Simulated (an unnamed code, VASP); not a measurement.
One calculation of NaW, two programs

```xyz
2
Lattice="2.6225 0.0000 0.0000 0.0000 2.6225 0.0000 0.0000 0.0000 5.5656" Properties=species:S:1:pos:R:3 pbc="T T T"
Na    1.3112    1.3112    2.7828
W     0.0000    0.0000    0.0000
```

Alike in both runs: functional PBE; k mesh 20 × 20 × 14; occupations gaussian, width 0.1 eV; no spin polarisation.

The unnamed code relaxed the structure, and its values are those at the end. VASP's run is a single point on that final structure, the one shown.

|  | VASP | unnamed code |
| --- | --- | --- |
| version | VASP 6.6.1 | unnamed code |
| potentials or method | VASP PAW PBE potentials, release 64 (Na_sv, W_sv) | scalar-relativistic, plane waves, PAW |
| plane-wave cutoff (eV) | 1130 | 420 |
| valence electrons in the cell | 23 | 23 |

|  | VASP | unnamed code | unnamed code less VASP |
| --- | --- | --- | --- |
| gap on the k mesh at the Fermi level (eV) | none | none | - |
| pressure (GPa) | 0.0 | 0.0 | -0.04 |

A gap of «none» marks a metal or a gap that the smearing closes. The functional is the same, so the differences come from potentials, cutoffs and numerics.

Spin-orbit coupling is off throughout.

How long it took:

- unnamed code: 196 s of wall time on 1 thread of an Arm Neoverse V2, started by `dft run input.yaml --threads 1 --pin off --max-ram 2560MiB --backend cpu --events-out ev --progress --plain --runs-dir out`.

Each run was timed once on a shared host, so it is rough. The unnamed code's time covers its whole relaxation, of 15 steps. The unnamed code was a development build.
